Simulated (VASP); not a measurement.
Ni: single point with revPBE+D4

The system is Ni.

```
Ni
1.0
     0.00000    1.78512    1.78512
     1.78512    0.00000    1.78512
     1.78512    1.78512    0.00000
Ni
1
Direct
  0.00000 0.00000 0.00000
```

```json
{
  "Program": "VASP 6.6.1",
  "Task": "single point",
  "Functional": "revPBE",
  "Dispersion": "D4",
  "Potentials or basis": "VASP PAW PBE potentials, release 64 (Ni)",
  "Cutoff": "600 eV",
  "k mesh": "14 × 14 × 14",
  "Occupations": "methfessel-paxton, width 0.2 eV",
  "Spin": "collinear spin, ferromagnetic start",
  "Starting moments": "[1.0] μB",
  "Dipole correction": "no",
  "Further INCAR settings": "ALGO = Normal; EDIFF = 1e-06; NBANDS = 15"
}
```

```yaml
Pressure: -14.2 GPa
Net_moment: 0.64 μB per cell
Site_moments: Ni +0.66 μB
Valence_electrons_inside_the_program's_atomic_spheres: Ni 9.23
Dispersion_energy_per_atom: -0.754 eV
```

Levels at points of the mesh, in eV from the Fermi level:
Spin up:
```csv
k point,band 2,band 3,band 4,band 5,band 6,band 7,band 8,band 9
"(0.00, 0.00, 0.00)",-2.35,-2.35,-2.35,-1.24,-1.24,23.32,26.88,26.88
"(0.50, 0.00, 0.00)",-2.32,-2.32,-0.64,-0.64,-0.21,5.35,21.82,23.95
"(0.50, 0.50, 0.00)",-3.99,-0.58,-0.53,-0.53,2.44,8.83,14.44,14.44
```
Spin down:
| k point | band 3 | band 4 | band 5 | band 6 | band 7 | band 8 |
| --- | --- | --- | --- | --- | --- | --- |
| (0.00, 0.00, 0.00) | -1.56 | -1.56 | -0.64 | -0.64 | 23.10 | 26.84 |
| (0.50, 0.00, 0.00) | -1.68 | -0.30 | 0.15 | 0.15 | 5.78 | 21.64 |
| (0.50, 0.50, 0.00) | 0.05 | 0.38 | 0.38 | 2.36 | 9.06 | 14.42 |

Wall time 39 s on 1 thread of Intel Xeon 8481C, on a shared host, peak memory 0.15 GiB.

Caveat: the cell stands under tension; the PAW data sets were made with another functional, which shifts forces and pressure a little.
